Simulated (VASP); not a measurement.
# Rb (Fm-3m) in VASP: notebook

The runs below take Rb through electric field gradients, with PBE.

Program: VASP 6.6.1. These are calculated values, not measurements. Logs are shortened: lines on timing, memory, paths and dates and some standing lists are left out, and cuts for length are marked.

### Step 1. The cell of the first run

The structure is cubic, space group Fm-3m (No. 225). The conventional cell has a = 7.007 Å, b = 7.007 Å, c = 7.007 Å, α = 90.00°, β = 90.00°, γ = 90.00°.

This isn't the form of Rb at room conditions, which is bcc.

### Step 2. Electric field gradients, PBE (86.00 Å³/atom)

File INCAR:

```
SYSTEM = Rb
PREC = Accurate
ENCUT = 520
EDIFF = 1E-8
ISMEAR = -1
SIGMA = 0.03
LREAL = .False.
LASPH = .True.
NELM = 80
ALGO = Normal
ISIF = 2
LWAVE = .False.
LCHARG = .False.
GGA = PE
LEFG = .True.
NBANDS = 10
```

File KPOINTS:

```
Automatic mesh
0
Gamma
  11 11 11
  0 0 0
```

File POSCAR:

```
Rb
1.0
    0.0000000000      3.5034013123      3.5034013123
    3.5034013123      0.0000000000      3.5034013123
    3.5034013123      3.5034013123      0.0000000000
Rb
1
Direct
    0.0000000000      0.0000000000      0.0000000000
```

Potentials or basis: VASP PAW PBE potentials, release 64 (Rb_sv).

Command:

```sh
cat potpaw_PBE.64/Rb_sv/POTCAR > POTCAR
mpirun -np 1 vasp_std > vasp.out
```

OUTCAR:

```text
SYSTEM = Rb
   PREC = Accurate
   ENCUT = 520
   EDIFF = 1E-8
   ISMEAR = -1
   LREAL = .False.
   LASPH = .True.
   NELM = 80
   ISIF = 2
   GGA = PE

 ion  position               nearest neighbor table
   1  0.000  0.000  0.000-

  LATTYP: Found a face centered cubic cell.
 ALAT       =     7.0068026246

  Lattice vectors:

 A1 = (   0.0000000000,   3.5034013123,   3.5034013123)
 A2 = (   3.5034013123,   0.0000000000,   3.5034013123)
 A3 = (   3.5034013123,   3.5034013123,   0.0000000000)

Analysis of symmetry for initial positions (statically):
=====================================================================
 Subroutine PRICEL returns:
 Original cell was already a primitive cell.

 Routine SETGRP: Setting up the symmetry group for a
 face centered cubic supercell.

 Subroutine GETGRP returns: Found 48 space group operations
 (whereof 48 operations were pure point group operations)
 out of a pool of 48 trial point group operations.

The static configuration has the point symmetry O_h .

Analysis of symmetry for dynamics (positions and initial velocities):
=====================================================================
 Subroutine PRICEL returns:
 Original cell was already a primitive cell.

 Routine SETGRP: Setting up the symmetry group for a
 face centered cubic supercell.

 Subroutine GETGRP returns: Found 48 space group operations
 (whereof 48 operations were pure point group operations)
 out of a pool of 48 trial point group operations.

The dynamic configuration has the point symmetry O_h .

 Subroutine INISYM returns: Found 48 space group operations
 (whereof 48 operations are pure point group operations),
 and found     1 'primitive' translations

----------------------------------------------------------------------------------------

                                     Primitive cell

  volume of cell :      86.0002

  direct lattice vectors                    reciprocal lattice vectors
     0.000000000  3.503401312  3.503401312    -0.142718449  0.142718449  0.142718449
     3.503401312  0.000000000  3.503401312     0.142718449 -0.142718449  0.142718449
     3.503401312  3.503401312  0.000000000     0.142718449  0.142718449 -0.142718449

  length of vectors
     4.954557650  4.954557650  4.954557650     0.247195604  0.247195604  0.247195604

  position of ions in fractional coordinates (direct lattice)
     0.000000000  0.000000000  0.000000000

  ion indices of the primitive-cell ions
   primitive index   ion index
                 1           1

----------------------------------------------------------------------------------------

 KPOINTS: Automatic mesh

Automatic generation of k-mesh.
 Grid dimensions read from file:
 generate k-points for:   11   11   11

 Generating k-lattice:

  Cartesian coordinates                     Fractional coordinates (reciprocal lattice)
    -0.012974404  0.012974404  0.012974404     0.090909091  0.000000000  0.000000000
     0.012974404 -0.012974404  0.012974404     0.000000000  0.090909091  0.000000000
     0.012974404  0.012974404 -0.012974404     0.000000000  0.000000000  0.090909091

  Length of vectors
     0.022472328  0.022472328  0.022472328

  Shift w.r.t. Gamma in fractional coordinates (k-lattice)
     0.000000000  0.000000000  0.000000000

 Subroutine IBZKPT returns following result:
 ===========================================

 Found     56 irreducible k-points:

 Following reciprocal coordinates:
            Coordinates               Weight
  0.000000  0.000000  0.000000      1.000000
  0.090909  0.000000  0.000000      8.000000
  0.181818  0.000000  0.000000      8.000000
  0.272727  0.000000  0.000000      8.000000
  0.363636  0.000000  0.000000      8.000000
  0.454545  0.000000  0.000000      8.000000
[... 16 lines left out ...]
 -0.272727  0.181818  0.000000     24.000000
 -0.181818  0.181818  0.000000     12.000000
 [... further k-points ...]
   k-points           NKPTS =     56   k-points in BZ     NKDIM =     56   number of bands    NBANDS=     10
   number of dos      NEDOS =    301   number of ions     NIONS =      1
   total plane-waves  NPLWV =  64000
   dimension x,y,z NGX =    40 NGY =   40 NGZ =   40
   dimension x,y,z NGXF=    80 NGYF=   80 NGZF=   80
   ions per type =               1
   NGX,Y,Z   is equivalent  to a cutoff of  13.42, 13.42, 13.42 a.u.
   NGXF,Y,Z  is equivalent  to a cutoff of  26.84, 26.84, 26.84 a.u.
 SYSTEM =  Rb
   PREC   = accura    normal or accurate (medium, high low for compatibility)
   ISTART =      0    job   : 0-new  1-cont  2-samecut
   ICHARG =      2    charge: 1-file 2-atom 10-const
   ISPIN  =      1    spin polarized calculation?
   LNONCOLLINEAR =      F non collinear calculations
   LSORBIT =      F    spin-orbit coupling
   LASPH  =      T    aspherical Exc in radial PAW
   ENCUT  =  520.0 eV  38.22 Ry    6.18 a.u.   9.21  9.21  9.21*2*pi/ulx,y,z
   NELM   =     80;   NELMIN=  2; NELMDL= -5     # of ELM steps
   EDIFF  = 0.1E-07   stopping-criterion for ELM
   LREAL  =      F    real-space projection
   EDIFFG = 0.1E-06   stopping-criterion for IOM
   NSW    =      0    number of steps for IOM
   IBRION =     -1    ionic relax: 0-MD 1-quasi-New 2-CG
   NFREE  =      0    steps in history (QN), initial steepest desc. (CG)
   ISIF   =      2    stress and relaxation
   ISYM   =      2    0-nonsym 1-usesym 2-fastsym
   POTIM  = 0.5000    time-step for ionic-motion
   TEBEG  =    0.0;   TEEND  =   0.0 temperature during run
   PSTRESS=    0.0 pullay stress
   NELECT =       9.0000    total number of electrons
   NUPDOWN=      -1.0000    fix difference up-down
   EMIN   =  10.00;   EMAX   =-10.00  energy-range for DOS
   EFERMI =   0.00;   METHOD = LEGACY
   ISMEAR =    -1;   SIGMA  =   0.03  broadening in eV -4-tet -1-fermi 0-gaus
   EFERMI_NEDOS =   21; number of points for ismear=-14 and -15
   IALGO  =     38    algorithm
   IMIX   =      4    mixing-type and parameters
     AMIX     =   0.40;   BMIX     =  1.00
     AMIX_MAG =   1.60;   BMIX_MAG =  1.00
  volume/ion in A,a.u.               =      86.00       580.36
  Fermi-wavevector in a.u.,A,eV,Ry     =   0.771476  1.457878  8.097851  0.595175
  Thomas-Fermi vector in A             =   1.872902
   LORBIT       =      0    0 simple, 1 ext, 2 COOP (PROOUT), +10 PAW based schemes
   GGA     = PE    functional components
   LHFCALC =     F    Hartree Fock is set to
   AEXX    =    0.0000 exact exchange contribution
   IVDW    =     0    specifies the selected vdW correction
   LEPSILON=     F    determine dielectric tensor
   LRPA    =     F    only Hartree local field effects (RPA)
 non-spin polarized calculation
  energy-cutoff  :      520.00
  volume of cell :       86.00
 maximum number of plane-waves:      2331
 NGX is ok and might be reduce to    40
   NGX = 19   NGY = 19   NGZ = 19

 number of electron       9.0000000 magnetization

 Free energy of the ion-electron system (eV)
  ---------------------------------------------------
  ext. energy  EPLUGINS =         0.00000000
  ---------------------------------------------------
  free energy    TOTEN  =        -0.93453127 eV

  energy without entropy =       -0.93163047  energy(sigma->0) =       -0.93308087

 E-fermi :   0.1720     XC(G=0):  -5.6035

 val. band max:        0.1345276597   @ k =  -0.2727   0.2727   0.0000
 cond. band min:       0.2022126731   @ k =  -0.2727   0.2727   0.0909
 fundamental gap:      0.0676850133
 Fermi energy:         0.1720361237

 k-point     1 :       0.0000    0.0000    0.0000
  band No.  band energies     occupation
      1     -28.7279      2.00000
      2     -12.7653      2.00000
      3     -12.7653      2.00000
      4     -12.7653      2.00000
      5      -1.9061      2.00000
      6       3.7846      0.00000
      7       3.7846      0.00000
      8       3.7846      0.00000
      9       5.1748      0.00000
     10       5.1748      0.00000

 k-point     2 :       0.0909    0.0000    0.0000
  band No.  band energies     occupation
      1     -28.7275      2.00000
      2     -12.7747      2.00000
      3     -12.7665      2.00000
      4     -12.7665      2.00000
      5      -1.8088      2.00000
      6       3.5192      0.00000
      7       3.8274      0.00000
      8       3.8274      0.00000
      9       5.0602      0.00000
     10       5.0602      0.00000
[... 274 lines left out ...]
 k-point    24 :      -0.1818    0.1818    0.0000
  band No.  band energies     occupation
      1     -28.7246      2.00000
      2     -12.8288      2.00000
      3     -12.7919      2.00000
      4     -12.7732      2.00000
      5      -0.9273      2.00000
      6       2.4501      0.00000
      7       3.1044      0.00000
      8       4.1815      0.00000
      9       4.3961      0.00000
     10       5.5969      0.00000

 [... further k-points ...]

------------------------ aborting loop because EDIFF is reached ----------------------------------------

  FORCE on cell =-STRESS in cart. coord.  units (eV):
  Direction    XX          YY          ZZ          XY          YZ          ZX
  --------------------------------------------------------------------------------------
  -------------------------------------------------------------------------------------
  Total        0.0982900      0.0982900      0.0982900      0.0000000      0.0000000      0.0000000
  in kB        1.8311354      1.8311354      1.8311354      0.0000000      0.0000000      0.0000000
  external PRESSURE =       1.8311354 kB  Pullay stress =       0.0000000 kB

 VOLUME and BASIS-vectors are now :
 -----------------------------------------------------------------------------
  energy-cutoff  :      520.00
  volume of cell :       86.00
      direct lattice vectors                 reciprocal lattice vectors
     0.000000000  3.503401312  3.503401312    -0.142718449  0.142718449  0.142718449
     3.503401312  0.000000000  3.503401312     0.142718449 -0.142718449  0.142718449
     3.503401312  3.503401312  0.000000000     0.142718449  0.142718449 -0.142718449

 POSITION                                       TOTAL-FORCE (eV/Angst)
 -----------------------------------------------------------------------------------
      0.00000      0.00000      0.00000        -0.000000     -0.000000      0.000000
 -----------------------------------------------------------------------------------
    total drift:                                0.000000     -0.000000     -0.000000

  FREE ENERGIE OF THE ION-ELECTRON SYSTEM (eV)
  ---------------------------------------------------
  free  energy   TOTEN  =        -0.9345312704 eV

  energy  without entropy=       -0.9316304651  energy(sigma->0) =       -0.93308087

 Electric field gradients (V/A^2)
---------------------------------------------------------------------
 ion       V_xx      V_yy      V_zz      V_xy      V_xz      V_yz
---------------------------------------------------------------------
   1      -0.000     0.000    -0.000     0.000     0.000     0.000
---------------------------------------------------------------------

 Electric field gradients after diagonalization (V/A^2)
 (convention: |V_zz| > |V_xx| > |V_yy|)
----------------------------------------------------------------------
 ion       V_xx      V_yy      V_zz     asymmetry (V_yy - V_xx)/ V_zz
----------------------------------------------------------------------
   1      -0.000    -0.000     0.000       0.000
----------------------------------------------------------------------

           NMR quadrupolar parameters

 Cq : quadrupolar parameter    Cq=e*Q*V_zz/h
 eta: asymmetry parameters     (V_yy - V_xx)/ V_zz
 Q  : nuclear electric quadrupole moment in mb (millibarn)
----------------------------------------------------------------------
 ion       Cq(MHz)       eta       Q (mb)
----------------------------------------------------------------------
   1       0.000       0.000       1.000
----------------------------------------------------------------------
```

It took 41 s on 1 thread of Intel Xeon Platinum 8488C (Sapphire Rapids), shared host; peak memory 0.24 GiB.

What came out:

```
Free energy                             : -0.9345 eV
Pressure                                : 0.2 GPa
Band gap on the k mesh                  : zero (an odd number of electrons rules out a gap without spin polarisation)
Largest electric field gradient by atom : under 0.05 V/Å² on every atom
```

(Continued in part 2 of 4.)

The gap in the log of VASP goes by the Fermi energy; the results here count the filled bands.